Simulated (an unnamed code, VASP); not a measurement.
BaF2 in VASP and in the unnamed code

File POSCAR:

```
BaF2
1.0
    0.0000000000      3.0042488586      3.0042488586
    3.0042488586      0.0000000000      3.0042488586
    3.0042488586      3.0042488586      0.0000000000
Ba F
1 2
Direct
    0.0000000000      0.0000000000      0.0000000000
    0.2500000000      0.2500000000      0.2500000000
    0.7500000000      0.7500000000      0.7500000000
```

File INCAR.step1:

```
PREC = Accurate
ENCUT = 660
ISMEAR = 0
SIGMA = 0.01
LREAL = False
LASPH = True
NELM = 120
NBANDS = 19
GGA = PE
ALGO = Normal
EDIFF = 1E-5
LWAVE = True
LCHARG = False
GGA_COMPAT = False
```

INCAR.step2

```
PREC = Accurate
ENCUT = 660
EDIFF = 1E-6
ISMEAR = 0
SIGMA = 0.01
LREAL = False
LASPH = True
NELM = 120
ALGO = Normal
ISIF = 2
LWAVE = False
LCHARG = True
METAGGA = R2SCAN
LMIXTAU = True
LELF = True
LVHAR = True
NBANDS = 19
ISTART = 1
GGA_COMPAT = False
```

Contents of KPOINTS:

```
Automatic mesh
0
Gamma
  8 8 8
```

Input for the unnamed code:

```yaml
crystal:
  lattice:
    - [0.0, 3.0042488586, 3.0042488586]
    - [3.0042488586, 0.0, 3.0042488586]
    - [3.0042488586, 3.0042488586, 0.0]
  atoms:
    - { symbol: Ba, position: [0.0, 0.0, 0.0] }
    - { symbol: F, position: [0.25, 0.25, 0.25] }
    - { symbol: F, position: [0.75, 0.75, 0.75] }
kpoints:
  mp_grid: { grid: [8, 8, 8] }
  band_path:
    path:
      - [0.0, 0.0, 0.0]
      - [0.5, 0.0, 0.5]
      - [0.625, 0.25, 0.625]
      - [0.375, 0.375, 0.75]
      - [0.5, 0.5, 0.5]
      - [0.5, 0.25, 0.75]
      - [0.0, 0.239583, -0.239583]
    npoints: 1
hamiltonian:
  xc: r2scan
scf:
  occupations: { method: fixed }
  n_extra_bands: 4
output:
  forces: true
  stress: true
  eigenvalues: true
  write_density: true
  write_potential: true
  elf: true
  volumetric_format: npy
```

Change from the starting cell: hydrostatic strain -3.0%.

Alike in both runs: task single point; functional r2SCAN; k mesh 8 × 8 × 8; no spin polarisation.

|  | VASP | unnamed code |
| --- | --- | --- |
| version | VASP 6.6.1 | unnamed code |
| potentials or method | VASP PAW PBE potentials, release 64 (Ba_sv, F) | plane waves, PAW |
| plane-wave cutoff (eV) | 660 | 500 |
| occupations | gaussian, width 0.01 eV | fixed |
| valence electrons in the cell | 24 | 24 |

VASP gave:

* gap on the k mesh at the Fermi level (eV): 7.71
* pressure (GPa): 8.4

Estimate the unnamed code's values.

gap on the k mesh at the Fermi level (eV): 7.79; pressure (GPa): 6.9.

VASP's potentials were made for PBE, not for r2SCAN.

Spin-orbit coupling is off throughout.

Cost of the runs:

|  | VASP | unnamed code |
| --- | --- | --- |
| wall time | not given | 2.1 s |
| run on | 1 core | 2 threads |
| processor | Intel Xeon 6975P-C (Granite Rapids) | AMD EPYC 7R13 (Zen 3) |
| launch command | `mpirun -np 1 vasp_std > vasp.out` | `dft run input.yaml --threads 2 --pin off --max-ram 20275MiB --backend cpu --events-out ev --progress --plain --runs-dir out` |

Each run was timed once on a shared host, so it is rough. A time includes anything else that the run computed. The unnamed code was a development build.
